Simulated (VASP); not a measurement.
# Zr (P6_3/mmc) in VASP: notebook

Zr is run at these levels: PBEsol; tasks: single point.

Program: VASP 6.6.1. These are calculated values, not measurements. Logs are shortened: lines on timing, memory, paths and dates and some standing lists are left out, and cuts for length are marked.

### 1 The cell of the first run

The structure is hexagonal, space group P6_3/mmc (No. 194). The conventional cell has a = 3.183 Å, b = 3.183 Å, c = 5.118 Å, α = 90.00°, β = 90.00°, γ = 120.00°. Zr (site symmetry -6m2) has 12 Zr at 3.15 to 3.18 Å within 4.1 Å.

### 2 Single point, PBEsol

INCAR

```
SYSTEM = Zr
PREC = Accurate
ENCUT = 520
EDIFF = 1E-6
ISMEAR = 0
SIGMA = 0.1
LREAL = .False.
LASPH = .True.
NELM = 100
ALGO = Normal
ISIF = 2
LWAVE = .False.
LCHARG = .False.
GGA = PS
NBANDS = 19
```

KPOINTS

```
Automatic mesh
0
Gamma
  15 15 8
  0 0 0
```

POSCAR

```
Zr
1.0
    3.1834311814      0.0000000000      0.0000000000
   -1.5917155907      2.7569322743      0.0000000000
    0.0000000000      0.0000000000      5.1176265358
Zr
2
Direct
    0.3333333333      0.6666666667      0.2500000000
    0.6666666667      0.3333333333      0.7500000000
```

Potentials or basis: VASP PAW PBE potentials, release 64 (Zr_sv).

Command:

```console
$ cat potpaw_PBE.64/Zr_sv/POTCAR > POTCAR
$ mpirun -np 1 vasp_std > vasp.out
```

OUTCAR:

```text
SYSTEM = Zr
   PREC = Accurate
   ENCUT = 520
   EDIFF = 1E-6
   ISMEAR = 0
   LREAL = .False.
   LASPH = .True.
   NELM = 100
   ISIF = 2
   GGA = PS

 ion  position               nearest neighbor table
   1  0.333  0.667  0.250-   2 3.15   2 3.15   2 3.15   2 3.15   2 3.15   2 3.15
   2  0.667  0.333  0.750-   1 3.15   1 3.15   1 3.15   1 3.15   1 3.15   1 3.15

  LATTYP: Found a hexagonal cell.
 ALAT       =     3.1834311814
 C/A-ratio  =     1.6075819593

  Lattice vectors:

 A1 = (   3.1834311814,   0.0000000000,   0.0000000000)
 A2 = (  -1.5917155907,   2.7569322743,   0.0000000000)
 A3 = (   0.0000000000,   0.0000000000,   5.1176265358)

Analysis of symmetry for initial positions (statically):
=====================================================================
 Subroutine PRICEL returns:
 Original cell was already a primitive cell.

 Routine SETGRP: Setting up the symmetry group for a
 hexagonal supercell.

 Subroutine GETGRP returns: Found 24 space group operations
 (whereof 12 operations were pure point group operations)
 out of a pool of 24 trial point group operations.

The static configuration has the point symmetry D_3d.
 The point group associated with its full space group is D_6h.

Analysis of symmetry for dynamics (positions and initial velocities):
=====================================================================
 Subroutine PRICEL returns:
 Original cell was already a primitive cell.

 Routine SETGRP: Setting up the symmetry group for a
 hexagonal supercell.

 Subroutine GETGRP returns: Found 24 space group operations
 (whereof 12 operations were pure point group operations)
 out of a pool of 24 trial point group operations.

The dynamic configuration has the point symmetry D_3d.
 The point group associated with its full space group is D_6h.

 Subroutine INISYM returns: Found 24 space group operations
 (whereof 12 operations are pure point group operations),
 and found     1 'primitive' translations

----------------------------------------------------------------------------------------

                                     Primitive cell

  volume of cell :      44.9149

  direct lattice vectors                    reciprocal lattice vectors
     3.183431181  0.000000000  0.000000000     0.314126470  0.181361002  0.000000000
    -1.591715591  2.756932274  0.000000000     0.000000000  0.362722004  0.000000000
     0.000000000  0.000000000  5.117626536     0.000000000  0.000000000  0.195403082

  length of vectors
     3.183431181  3.183431181  5.117626536     0.362722004  0.362722004  0.195403082

  position of ions in fractional coordinates (direct lattice)
     0.333333333  0.666666667  0.250000000
     0.666666667  0.333333333  0.750000000

  ion indices of the primitive-cell ions
   primitive index   ion index
                 1           1
                 2           2

----------------------------------------------------------------------------------------

 KPOINTS: Automatic mesh

Automatic generation of k-mesh.
 Grid dimensions read from file:
 generate k-points for:   15   15    8

 Generating k-lattice:

  Cartesian coordinates                     Fractional coordinates (reciprocal lattice)
     0.020941765  0.012090733  0.000000000     0.066666667  0.000000000  0.000000000
     0.000000000  0.024181467  0.000000000     0.000000000  0.066666667  0.000000000
     0.000000000  0.000000000  0.024425385     0.000000000  0.000000000  0.125000000

  Length of vectors
     0.024181467  0.024181467  0.024425385

  Shift w.r.t. Gamma in fractional coordinates (k-lattice)
     0.000000000  0.000000000  0.000000000

 Subroutine IBZKPT returns following result:
 ===========================================

 Found    135 irreducible k-points:

 Following reciprocal coordinates:
            Coordinates               Weight
  0.000000  0.000000  0.000000      1.000000
  0.066667 -0.000000  0.000000      6.000000
  0.133333 -0.000000  0.000000      6.000000
  0.200000 -0.000000  0.000000      6.000000
  0.266667 -0.000000  0.000000      6.000000
  0.333333 -0.000000  0.000000      6.000000
[... 16 lines left out ...]
  0.333333  0.200000  0.000000     12.000000
  0.400000  0.200000  0.000000      6.000000
 [... further k-points ...]
   k-points           NKPTS =    135   k-points in BZ     NKDIM =    135   number of bands    NBANDS=     19
   number of dos      NEDOS =    301   number of ions     NIONS =      2
   total plane-waves  NPLWV =  23040
   dimension x,y,z NGX =    24 NGY =   24 NGZ =   40
   dimension x,y,z NGXF=    48 NGYF=   48 NGZF=   80
   ions per type =               2
   NGX,Y,Z   is equivalent  to a cutoff of  12.53, 12.53, 12.99 a.u.
   NGXF,Y,Z  is equivalent  to a cutoff of  25.07, 25.07, 25.99 a.u.
 SYSTEM =  Zr
   PREC   = accura    normal or accurate (medium, high low for compatibility)
   ISTART =      0    job   : 0-new  1-cont  2-samecut
   ICHARG =      2    charge: 1-file 2-atom 10-const
   ISPIN  =      1    spin polarized calculation?
   LNONCOLLINEAR =      F non collinear calculations
   LSORBIT =      F    spin-orbit coupling
   LASPH  =      T    aspherical Exc in radial PAW
   ENCUT  =  520.0 eV  38.22 Ry    6.18 a.u.   5.92  5.92  9.52*2*pi/ulx,y,z
   NELM   =    100;   NELMIN=  2; NELMDL= -5     # of ELM steps
   EDIFF  = 0.1E-05   stopping-criterion for ELM
   LREAL  =      F    real-space projection
   EDIFFG = 0.1E-04   stopping-criterion for IOM
   NSW    =      0    number of steps for IOM
   IBRION =     -1    ionic relax: 0-MD 1-quasi-New 2-CG
   NFREE  =      0    steps in history (QN), initial steepest desc. (CG)
   ISIF   =      2    stress and relaxation
   ISYM   =      2    0-nonsym 1-usesym 2-fastsym
   POTIM  = 0.5000    time-step for ionic-motion
   TEBEG  =    0.0;   TEEND  =   0.0 temperature during run
   PSTRESS=    0.0 pullay stress
   NELECT =      24.0000    total number of electrons
   NUPDOWN=      -1.0000    fix difference up-down
   EMIN   =  10.00;   EMAX   =-10.00  energy-range for DOS
   EFERMI =   0.00;   METHOD = LEGACY
   ISMEAR =     0;   SIGMA  =   0.10  broadening in eV -4-tet -1-fermi 0-gaus
   EFERMI_NEDOS =   21; number of points for ismear=-14 and -15
   IALGO  =     38    algorithm
   IMIX   =      4    mixing-type and parameters
     AMIX     =   0.40;   BMIX     =  1.00
     AMIX_MAG =   1.60;   BMIX_MAG =  1.00
  volume/ion in A,a.u.               =      22.46       151.55
  Fermi-wavevector in a.u.,A,eV,Ry     =   1.328460  2.510426 24.011648  1.764806
  Thomas-Fermi vector in A             =   2.457696
   LORBIT       =      0    0 simple, 1 ext, 2 COOP (PROOUT), +10 PAW based schemes
   GGA     = PS    functional components
   LHFCALC =     F    Hartree Fock is set to
   AEXX    =    0.0000 exact exchange contribution
   IVDW    =     0    specifies the selected vdW correction
   LEPSILON=     F    determine dielectric tensor
   LRPA    =     F    only Hartree local field effects (RPA)
 non-spin polarized calculation
 Gauss-broadening in eV      SIGMA  =   0.10
  energy-cutoff  :      520.00
  volume of cell :       44.91
 maximum number of plane-waves:      1230
 NGX is ok and might be reduce to    24

 number of electron      24.0000000 magnetization

 Free energy of the ion-electron system (eV)
  ---------------------------------------------------
  ext. energy  EPLUGINS =         0.00000000
  ---------------------------------------------------
  free energy    TOTEN  =       -18.16744906 eV

  energy without entropy =      -18.15722509  energy(sigma->0) =      -18.16233707

 E-fermi :   9.2879     XC(G=0): -11.3679

 val. band max:        9.2752570394   @ k =   0.1333  -0.0000   0.3750
 cond. band min:       9.2884418490   @ k =   0.3333   0.3333   0.5000
 fundamental gap:      0.0131848096
 Fermi energy:         9.2878963013

 k-point     1 :       0.0000    0.0000    0.0000
  band No.  band energies     occupation
      1     -39.3940      2.00000
      2     -39.2190      2.00000
      3     -18.0056      2.00000
      4     -17.0219      2.00000
      5     -17.0219      2.00000
      6     -16.8849      2.00000
[... 11 lines left out ...]
     18      11.5357      0.00000
     19      13.8997      0.00000

 k-point     2 :       0.0667   -0.0000    0.0000
  band No.  band energies     occupation
      1     -39.3880      2.00000
      2     -39.2163      2.00000
      3     -17.9902      2.00000
      4     -17.0575      2.00000
      5     -17.0334      2.00000
      6     -16.9070      2.00000
[... 11 lines left out ...]
     18      11.4176      0.00000
     19      13.9872      0.00000

 k-point     3 :       0.1333   -0.0000    0.0000
  band No.  band energies     occupation
      1     -39.3707      2.00000
      2     -39.2088      2.00000
      3     -17.9454      2.00000
      4     -17.1578      2.00000
      5     -17.0650      2.00000
      6     -17.0092      2.00000
[... 11 lines left out ...]
     18      11.3126      0.00000
     19      14.1873      0.00000

 k-point     4 :       0.2000   -0.0000    0.0000
  band No.  band energies     occupation
      1     -39.3444      2.00000
      2     -39.1984      2.00000
      3     -17.8750      2.00000
      4     -17.3053      2.00000
      5     -17.1547      2.00000
      6     -17.1097      2.00000
[... 11 lines left out ...]
     18      11.8557      0.00000
     19      14.4007      0.00000

 k-point     5 :       0.2667   -0.0000    0.0000
  band No.  band energies     occupation
      1     -39.3129      2.00000
      2     -39.1877      2.00000
      3     -17.7856      2.00000
      4     -17.4738      2.00000
      5     -17.3151      2.00000
      6     -17.1592      2.00000
[... 11 lines left out ...]
     18      12.5620      0.00000
     19      14.5721      0.00000
[... 334 lines left out ...]
      2     -39.1777      2.00000
      3     -17.6611      2.00000
      4     -17.5489      2.00000
      5     -17.5245      2.00000
      6     -17.2229      2.00000
[... 11 lines left out ...]
     18      14.1514      0.00000
     19      14.3578      0.00000

 k-point    22 :       0.2667    0.2000    0.0000
  band No.  band energies     occupation
      1     -39.2452      2.00000
      2     -39.1748      2.00000
      3     -17.6527      2.00000
      4     -17.5675      2.00000
      5     -17.5626      2.00000
      6     -17.3028      2.00000
[... 11 lines left out ...]
     18      14.3199      0.00000
     19      15.0793      0.00000

 k-point    23 :       0.3333    0.2000    0.0000
  band No.  band energies     occupation
      1     -39.2234      2.00000
      2     -39.1762      2.00000
      3     -17.7230      2.00000
      4     -17.5689      2.00000
      5     -17.4824      2.00000
      6     -17.3780      2.00000
[... 11 lines left out ...]
     18      14.2925      0.00000
     19      15.8103      0.00000

 k-point    24 :       0.4000    0.2000    0.0000
  band No.  band energies     occupation
      1     -39.2139      2.00000
      2     -39.1784      2.00000
      3     -17.7475      2.00000
      4     -17.5640      2.00000
      5     -17.4410      2.00000
      6     -17.4124      2.00000
[... 11 lines left out ...]
     18      14.2823      0.00000
     19      16.0117      0.00000

 [... further k-points ...]
[... 5 lines left out ...]
  --------------------------------------------------------------------------------------
  -------------------------------------------------------------------------------------
  Total        0.0157497      0.0157497      0.0171605      0.0000000      0.0000000      0.0000000
  in kB        0.5618141      0.5618141      0.6121394      0.0000000      0.0000000      0.0000000
  external PRESSURE =       0.5785892 kB  Pullay stress =       0.0000000 kB

 VOLUME and BASIS-vectors are now :
 -----------------------------------------------------------------------------
  energy-cutoff  :      520.00
  volume of cell :       44.91
      direct lattice vectors                 reciprocal lattice vectors
     3.183431181  0.000000000  0.000000000     0.314126470  0.181361002  0.000000000
    -1.591715591  2.756932274  0.000000000     0.000000000  0.362722004  0.000000000
     0.000000000  0.000000000  5.117626536     0.000000000  0.000000000  0.195403082

 POSITION                                       TOTAL-FORCE (eV/Angst)
 -----------------------------------------------------------------------------------
     -0.00000      1.83795      1.27941        -0.000000      0.000000      0.000000
      1.59172      0.91898      3.83822         0.000000     -0.000000      0.000000
 -----------------------------------------------------------------------------------
    total drift:                               -0.000000      0.000000     -0.000000

  FREE ENERGIE OF THE ION-ELECTRON SYSTEM (eV)
  ---------------------------------------------------
  free  energy   TOTEN  =       -18.1674490574 eV

  energy  without entropy=      -18.1572250917  energy(sigma->0) =      -18.16233707
```

It took 1.7 min on 1 thread of Intel Xeon Platinum 8488C (Sapphire Rapids), shared host; peak memory 0.22 GiB.

Results:

```yaml
Free_energy: -18.1674 eV
Pressure: 0.1 GPa
Band_gap_on_the_k_mesh: zero (bands 12 and 13 overlap by 1.31 eV)
```

Levels at points of the mesh, in eV from the Fermi level:
```
           k point  band 10  band 11  band 12  band 13  band 14  band 15
(0.00, 0.00, 0.00)    -3.16     0.86     0.86     0.93     1.23     1.57
(0.00, 0.00, 0.50)    -4.02    -0.02    -0.02     0.78     0.78     0.78
```

Caveat: the PAW data sets were made with another functional, which shifts forces and pressure a little.

### 3 Single point, PBEsol

INCAR

```
SYSTEM = Zr
ALGO = Fast ; EDIFF = 1E-6
ENCUT = 520 ; GGA = PS
ISIF = 2 ; ISMEAR = -1
LASPH = .True. ; LCHARG = .False.
LREAL = .False. ; LWAVE = .False.
NBANDS = 19 ; NELM = 60
PREC = Accurate ; SIGMA = 0.15
```

KPOINTS

```
k-points
0
Gamma
  15 15 8
  0 0 0
```

POSCAR

```
Zr
1.0
    3.1801630733      0.0000000000      0.0000000000
   -1.5900815366      2.7541020096      0.0000000000
    0.0000000000      0.0000000000      5.1370533401
Zr
2
Direct
    0.3333333333      0.6666666667      0.2500000000
    0.6666666667      0.3333333333      0.7500000000
```

Potentials or basis: VASP PAW PBE potentials, release 64 (Zr_sv).

Command:

```console
$ cat potpaw_PBE.64/Zr_sv/POTCAR > POTCAR
$ mpirun -np 1 vasp_std > vasp.out
```

Wall time 3.3 min (1 thread of Intel Xeon Platinum 8488C (Sapphire Rapids), shared host); peak memory 0.22 GiB.

The run converged. Its results:

| Quantity | Value |
| --- | --- |
| Free energy | -18.2409 eV |
| Pressure | 0.1 GPa |
| Band gap on the k mesh | zero (bands 12 and 13 overlap by 1.28 eV) |

Levels at points of the mesh, in eV from the Fermi level:
| k point | band 8 | band 9 | band 10 | band 11 | band 12 | band 13 | band 14 | band 15 | band 16 | band 17 |
| --- | --- | --- | --- | --- | --- | --- | --- | --- | --- | --- |
| (0.00, 0.00, 0.00) | -26.08 | -5.67 | -3.08 | 0.95 | 0.95 | 0.97 | 1.27 | 1.64 | 1.64 | 2.37 |
| (0.00, 0.00, 0.50) | -26.15 | -3.95 | -3.95 | 0.05 | 0.05 | 0.87 | 0.87 | 0.87 | 0.87 | 4.17 |

Caveat: the PAW data sets were made with another functional, which shifts forces and pressure a little.

The gap in the log of VASP goes by the Fermi energy; the results here count the filled bands.